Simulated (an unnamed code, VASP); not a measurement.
Two plane-wave programs on As

```xyz
2
Lattice="1.7945 1.0361 5.0702 -1.7945 1.0361 5.0702 0.0000 -2.0721 5.0702" Properties=species:S:1:pos:R:3 pbc="T T T"
As    0.0000    0.0000   11.9929
As    0.0000    0.0000    3.2176
```

Alike in both runs: functional r2SCAN; k mesh 11 × 11 × 11; occupations fermi-dirac, width 0.05 eV; no spin polarisation.

The unnamed code relaxed the structure, and its values are those at the end. VASP's run is a single point on that final structure, the one shown.

```csv
,VASP,unnamed code
version,VASP 6.6.1,unnamed code
potentials or method,"VASP PAW PBE potentials, release 64 (As)","PAW with the unnamed code's default frozen-core files, scalar-relativistic"
plane-wave cutoff (eV),520,500
valence electrons in the cell,10,30
```

|  | VASP | unnamed code | unnamed code less VASP |
| --- | --- | --- | --- |
| pressure (GPa) | 0.1 | 0.0 | -0.13 |
| rms of the force components (eV/Å) | 0.035 | 0.000 | -0.0345 |

VASP's potentials were made for PBE, not for r2SCAN. With one functional, cell and mesh, what is left measures potentials, basis and numerics. VASP's potentials hold 10 valence electrons a cell and the unnamed code's 30, so a difference there can come from the potentials and not from the codes.

Time and hardware:

- unnamed code: 6.4 min of wall time on 1 thread of an Arm Neoverse V1, started by `dft run input.yaml --threads 1 --pin off --max-ram 3072MiB --backend cpu --events-out ev --progress --plain --runs-dir out`.

Each time is that of a single run on a host shared with other jobs, which can slow it. The unnamed code's time covers its whole relaxation, of 23 steps. The unnamed code was a development build.
